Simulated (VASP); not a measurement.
# ScAlN2 (P4/mmm) in VASP: G0W0 quasiparticle levels with r2SCAN

Aim: the G0W0 quasiparticle levels of ScAlN2 with r2SCAN.

Everything below comes from runs of VASP 6.6.1. Logs are shortened: lines on timing, memory, paths and dates and some standing lists are left out, and cuts for length are marked.

**1. The cell of the first run**

The structure is tetragonal, space group P4/mmm (No. 123). The conventional cell has a = 3.045 Å, b = 3.045 Å, c = 4.319 Å, α = 90.00°, β = 90.00°, γ = 90.00°. Within 2.8 Å of Sc (site symmetry 4/mmm) lie 6 N at 2.15 to 2.16 Å. N (site symmetry 4/mmm) has 4 Al at 2.15 Å and 2 Sc at 2.16 Å within 2.8 Å. N (site symmetry 4/mmm) has 4 Sc at 2.15 Å and 2 Al at 2.16 Å within 2.8 Å. Within 2.8 Å of Al (site symmetry 4/mmm) lie 6 N at 2.15 to 2.16 Å.

**2. G0W0 quasiparticle levels, r2SCAN**

POSCAR reads:

```
ScAlN2
1.0
    3.0446085440      0.0000000000      0.0000000000
    0.0000000000      3.0446085440      0.0000000000
    0.0000000000      0.0000000000      4.3189807810
Sc N Al
1 2 1
Direct
    0.0000000000      0.0000000000      0.0000000000
    0.0000000000      0.0000000000      0.5000000000
    0.5000000000      0.5000000000      0.0000000000
    0.5000000000      0.5000000000      0.5000000000
```

INCAR.step1 reads:

```
SYSTEM = ScAlN2
PREC = Accurate
ENCUT = 500
EDIFF = 1E-8
ISMEAR = 0
SIGMA = 0.01
LREAL = .FALSE.
LASPH = .TRUE.
NELM = 80
ALGO = Normal
LWAVE = .TRUE.
LCHARG = .FALSE.
METAGGA = R2SCAN
LMIXTAU = .TRUE.
```

INCAR.step2 reads:

```
SYSTEM = ScAlN2
PREC = Accurate
ENCUT = 500
EDIFF = 1E-8
ISMEAR = 0
SIGMA = 0.01
LREAL = .FALSE.
LASPH = .TRUE.
NELM = 1
ALGO = Exact
LWAVE = .TRUE.
LCHARG = .FALSE.
METAGGA = R2SCAN
LMIXTAU = .TRUE.
NBANDS = 162
LOPTICS = .TRUE.
ISTART = 1
```

INCAR.step3 reads:

```
SYSTEM = ScAlN2
PREC = Accurate
ENCUT = 500
EDIFF = 1E-8
ISMEAR = 0
SIGMA = 0.01
LREAL = .FALSE.
LASPH = .TRUE.
ALGO = EVGW0
LWAVE = .FALSE.
LCHARG = .FALSE.
METAGGA = R2SCAN
LMIXTAU = .TRUE.
NELMGW = 1
NBANDS = 162
ENCUTGW = 140.0
NOMEGA = 96
PRECFOCK = Fast
ISTART = 1
NBANDSGW = 20
OMEGAMAX = 20
```

KPOINTS reads:

```
Automatic mesh
0
G
  4 4 4
  0 0 0
```

Potentials or basis: VASP PAW PBE potentials, release 64 (Sc_sv_GW, N_GW, Al_GW).

On the command line:

```console
> cat potpaw_PBE.64/Sc_sv_GW/POTCAR potpaw_PBE.64/N_GW/POTCAR potpaw_PBE.64/Al_GW/POTCAR > POTCAR
> cp INCAR.step1 INCAR
> mpirun -np 1 vasp_std > vasp.out
> cp INCAR.step2 INCAR
> mpirun -np 1 vasp_std > vasp.out
> cp INCAR.step3 INCAR
> mpirun -np 1 vasp_std > vasp.out
```

OUTCAR:

```text
SYSTEM = ScAlN2
   PREC = Accurate
   ENCUT = 500
   EDIFF = 1E-8
   ISMEAR = 0
   LREAL = .FALSE.
   LASPH = .TRUE.
   METAGGA = R2SCAN
   NELMGW = 1
   ENCUTGW = 140.0
   PRECFOCK = Fast
   ISTART = 1

 ion  position               nearest neighbor table
   1  0.000  0.000  0.000-   3 2.15   3 2.15   3 2.15   3 2.15   2 2.16   2 2.16
   2  0.000  0.000  0.500-   4 2.15   4 2.15   4 2.15   4 2.15   1 2.16   1 2.16
   3  0.500  0.500  0.000-   1 2.15   1 2.15   1 2.15   1 2.15
   4  0.500  0.500  0.500-   2 2.15   2 2.15   2 2.15   2 2.15

  LATTYP: Found a simple tetragonal cell.
 ALAT       =     3.0446085440
 C/A-ratio  =     1.4185668596

  Lattice vectors:

 A1 = (   3.0446085440,   0.0000000000,   0.0000000000)
 A2 = (   0.0000000000,   3.0446085440,   0.0000000000)
 A3 = (   0.0000000000,   0.0000000000,   4.3189807810)

Analysis of symmetry for initial positions (statically):
=====================================================================
 Subroutine PRICEL returns:
 Original cell was already a primitive cell.

 Routine SETGRP: Setting up the symmetry group for a
 simple tetragonal supercell.

 Subroutine GETGRP returns: Found 16 space group operations
 (whereof 16 operations were pure point group operations)
 out of a pool of 16 trial point group operations.

The static configuration has the point symmetry D_4h.

Analysis of symmetry for dynamics (positions and initial velocities):
=====================================================================
 Subroutine PRICEL returns:
 Original cell was already a primitive cell.

 Routine SETGRP: Setting up the symmetry group for a
 simple tetragonal supercell.

 Subroutine GETGRP returns: Found 16 space group operations
 (whereof 16 operations were pure point group operations)
 out of a pool of 16 trial point group operations.

The dynamic configuration has the point symmetry D_4h.

 Subroutine INISYM returns: Found 16 space group operations
 (whereof 16 operations are pure point group operations),
 and found     1 'primitive' translations

----------------------------------------------------------------------------------------

                                     Primitive cell

  volume of cell :      40.0354

  direct lattice vectors                    reciprocal lattice vectors
     3.044608544  0.000000000  0.000000000     0.328449449  0.000000000  0.000000000
[... 48 lines left out ...]
  0.250000  0.000000  0.000000      4.000000
  0.500000  0.000000  0.000000      2.000000
  0.250000  0.250000  0.000000      4.000000
  0.500000  0.250000  0.000000      4.000000
  0.500000  0.500000  0.000000      1.000000
[... 10 lines left out ...]
  0.500000  0.250000  0.500000      4.000000
  0.500000  0.500000  0.500000      1.000000
   k-points           NKPTS =     18   k-points in BZ     NKDIM =     64   number of bands    NBANDS=    162
   number of dos      NEDOS =    301   number of ions     NIONS =      4
   total plane-waves  NPLWV =  18432
   dimension x,y,z NGX =    24 NGY =   24 NGZ =   32
   dimension x,y,z NGXF=    48 NGYF=   48 NGZF=   64
   ions per type =               1   2   1
   NGX,Y,Z   is equivalent  to a cutoff of  13.10, 13.10, 12.32 a.u.
   NGXF,Y,Z  is equivalent  to a cutoff of  26.21, 26.21, 24.63 a.u.
 SYSTEM =  ScAlN2
   PREC   = accura    normal or accurate (medium, high low for compatibility)
   ISTART =      1    job   : 0-new  1-cont  2-samecut
   ICHARG =      0    charge: 1-file 2-atom 10-const
   ISPIN  =      1    spin polarized calculation?
   LNONCOLLINEAR =      F non collinear calculations
   LSORBIT =      F    spin-orbit coupling
   LASPH  =      T    aspherical Exc in radial PAW
   ENCUT  =  500.0 eV  36.75 Ry    6.06 a.u.   5.55  5.55  7.87*2*pi/ulx,y,z
   NELM   =     60;   NELMIN=  2; NELMDL=  0     # of ELM steps
   EDIFF  = 0.1E-07   stopping-criterion for ELM
   LREAL  =      F    real-space projection
   EDIFFG = 0.1E-06   stopping-criterion for IOM
   NSW    =      0    number of steps for IOM
   IBRION =     -1    ionic relax: 0-MD 1-quasi-New 2-CG
   NFREE  =      0    steps in history (QN), initial steepest desc. (CG)
   ISIF   =      0    stress and relaxation
   ISYM   =      3    0-nonsym 1-usesym 2-fastsym
   POTIM  = 0.5000    time-step for ionic-motion
   TEBEG  =    0.0;   TEEND  =   0.0 temperature during run
   PSTRESS=    0.0 pullay stress
   NELECT =      24.0000    total number of electrons
   NUPDOWN=      -1.0000    fix difference up-down
   EMIN   =  10.00;   EMAX   =-10.00  energy-range for DOS
   EFERMI =   0.00;   METHOD = LEGACY
   ISMEAR =     0;   SIGMA  =   0.01  broadening in eV -4-tet -1-fermi 0-gaus
   EFERMI_NEDOS =   21; number of points for ismear=-14 and -15
   IALGO  =     38    algorithm
   IMIX   =      4    mixing-type and parameters
     AMIX     =   0.40;   BMIX     =  1.00
     AMIX_MAG =   1.60;   BMIX_MAG =  1.00
  volume/ion in A,a.u.               =      10.01        67.54
  Fermi-wavevector in a.u.,A,eV,Ry     =   1.380375  2.608531 25.925030  1.905436
  Thomas-Fermi vector in A             =   2.505258
   LORBIT       =      0    0 simple, 1 ext, 2 COOP (PROOUT), +10 PAW based schemes
   METAGGA = R2SCAN    functional components
   LHFCALC =     T    Hartree Fock is set to
   PRECFOCK=fast      Normal, Fast or Accurate (Low or Medium for compatibility)
   ENCUT4O =  -1.0   cutoff for four orbital integrals eV
   NKREDX  =     1    reduce k-point grid by
   NKREDY  =     1    reduce k-point grid by
   NKREDZ  =     1    reduce k-point grid by
   AEXX    =    1.0000 exact exchange contribution
   HFSCREEN=    0.0000 screening length (either q_TF or 0.3 A-1)
   HFSCREENC=   0.0000 screening length for correlation (either q_TF or 0.3 A-1)
   ENCUTFOCK=  -1.0 apply spherical cutoff to Coloumb kernel
   IVDW    =     0    specifies the selected vdW correction
   LEPSILON=     F    determine dielectric tensor
   LRPA    =     F    only Hartree local field effects (RPA)
   LRPAFORCE           =     F    calculate RPA forces
   ENCUTGW             = 140.0    cutoff for response function in eV
   ENCUTGWSOFT         = 112.0    soft cutoff for Coulomb kernel in GW response function in eV
   ENCUTLF             =  -1.0    cutoff for local field effects
   NELMGW              =     1    number of iterations in solving QP/BSE equation
   NELMHF              =     1    number of iterations in the inner HF iteration
   NKREDLFX            =     1    NKREDLFY  =   1   NKREDLFZ  =   1
 non-spin polarized calculation
 Gauss-broadening in eV      SIGMA  =   0.01
  energy-cutoff  :      500.00
  volume of cell :       40.04
 maximum number of plane-waves:      1032
 NGX is ok and might be reduce to    24
  NGX = 14; NGY = 14; NGZ = 20
   NGX = 11   NGY = 11   NGZ = 15
 maximum number of plane-waves:       168
 NGX is ok and might be reduce to    14

 QP shifts <psi_nk| G(iteration)W_0 |psi_nk>: iteration 1
 for sc-GW calculations column KS-energies equals QP-energies in previous step
 and V_xc(KS)=  KS-energies - (<T + V_ion + V_H > + <T+V_H+V_ion>^1  + <V_x>^1)

 k-point   1 :       0.0000    0.0000    0.0000
  band No.  KS-energies  QP-energies   sigma(KS)   V_xc(KS)     V^pw_x(r,r')   Z            occupation Imag(sigma)

      1     -41.5321     -41.5482     -24.7748     -24.7491     -38.2093       0.6242       2.0000       1.0310
      2     -19.3388     -19.9692     -23.6558     -22.7823     -31.2076       0.7218       2.0000       0.5678
      3     -19.0589     -19.6818     -23.9436     -23.0966     -31.4334       0.7354       2.0000       0.5297
      4     -19.0589     -19.6818     -23.9436     -23.0966     -31.4334       0.7354       2.0000       0.5297
      5      -8.2917      -8.5477     -16.7439     -16.3674     -25.0232       0.6800       2.0000       1.0722
      6      -5.9289      -6.1084     -18.3806     -18.1187     -26.2083       0.6849       2.0000       0.8951
[... 407 lines left out ...]
      6      -5.1574      -5.2873     -18.7884     -18.6100     -26.4034       0.7282       2.0000       0.8934
[... 12 lines left out ...]
     19      18.3165      18.4491     -10.3294     -10.5019      -4.6346       0.7689       0.0000      -0.1835
     20      18.3877      18.4955     -11.0609     -11.1987      -5.6867       0.7825       0.0000      -0.1638
```

Run time: 12 min. Hardware: 1 thread of Intel Xeon 6975P-C (Granite Rapids), shared host; peak memory 0.6 GiB.

Results:

* Quasiparticle gap: 1.81 eV
* Least direct quasiparticle gap: 1.81 eV
* Band gap of the starting levels on the mesh: 1.11 eV
* Least direct gap of the starting levels on the mesh: 1.11 eV

Caveat: the k points lie up to 0.52 Å⁻¹ apart; bands, screening cutoff and mesh are small and nothing is extrapolated, so the quasiparticle values aren't converged.
